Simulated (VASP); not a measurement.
SiS5:

```
Si S
1.0
     0.00000    4.24226    4.24226
     4.24226    0.00000    4.24226
     4.24226    4.24226    0.00000
Si S
1 5
Direct
  0.25000 0.25000 0.25000
  0.36496 0.36496 0.36496
  0.36496 0.36496 0.90511
  0.36496 0.90511 0.36496
  0.90511 0.36496 0.36496
  0.75000 0.75000 0.75000
```

The cell was generated, and may not be a known phase.

- Program: VASP 6.6.1
- Task: relaxation of cell and atoms
- Functional: PBE
- Potentials or basis: VASP PAW PBE potentials, release 64 (Si, S)
- Cutoff: 600 eV
- k mesh: 4 × 4 × 4
- Occupations: gaussian, width 0.1 eV
- Spin: no spin polarisation

At the start: pressure 41.7 GPa; volume 25.45 Å³/atom.

**Question.** Where does the relaxation end?

**Answer.** Over 13 steps the energy falls by 1822.6 meV/atom and the volume is 27.88 Å³/atom (+9.6 %); space group F-43m (No. 216, to 0.1 Å) before and after.

Step by step:
| step | energy change (eV) | largest force (eV/Å) | pressure (GPa) | volume (Å³) |
| --- | --- | --- | --- | --- |
| 1 | 0.0000 | 18.0888 | 41.68 | 152.69 |
| 2 | -4.2243 | 0.7652 | -2.37 | 350.72 |
| 3 | -4.6652 | 0.4141 | -3.10 | 333.15 |
| 4 | -5.0700 | 0.1990 | -3.75 | 317.38 |
| 5 | -8.7387 | 1.1313 | -6.40 | 225.09 |
| 6 | -10.7874 | 0.2071 | -2.59 | 186.56 |
| 7 | -10.6579 | 1.5727 | 2.35 | 173.76 |
| 8 | -10.8383 | 0.2218 | -1.37 | 182.49 |
| 9 | -10.8399 | 0.3373 | -1.05 | 181.56 |
| 10 | -10.8814 | 0.3440 | -0.63 | 177.25 |
| 11 | -10.9254 | 0.2910 | 0.70 | 167.08 |
| 12 | -10.9300 | 0.2103 | -0.16 | 167.45 |
| 13 | -10.9353 | 0.0025 | 0.18 | 167.29 |

Final structure:
```
Si S
1.0
     0.00000    4.37333    4.37333
     4.37333    0.00000    4.37333
     4.37333    4.37333    0.00000
Si S
1 5
Direct
  0.25000 0.25000 0.25000
  0.38934 0.38934 0.38934
  0.38934 0.38934 0.83197
  0.38934 0.83197 0.38934
  0.83197 0.38934 0.38934
  0.75000 0.75000 0.75000
```

The PBE cell relaxation behind this (6 atoms in its input) took 7 min of wall time on one MPI rank of Intel Xeon 8481C. Launch command: `mpirun -np 1 vasp_std > vasp.out`. The host was shared with other jobs.
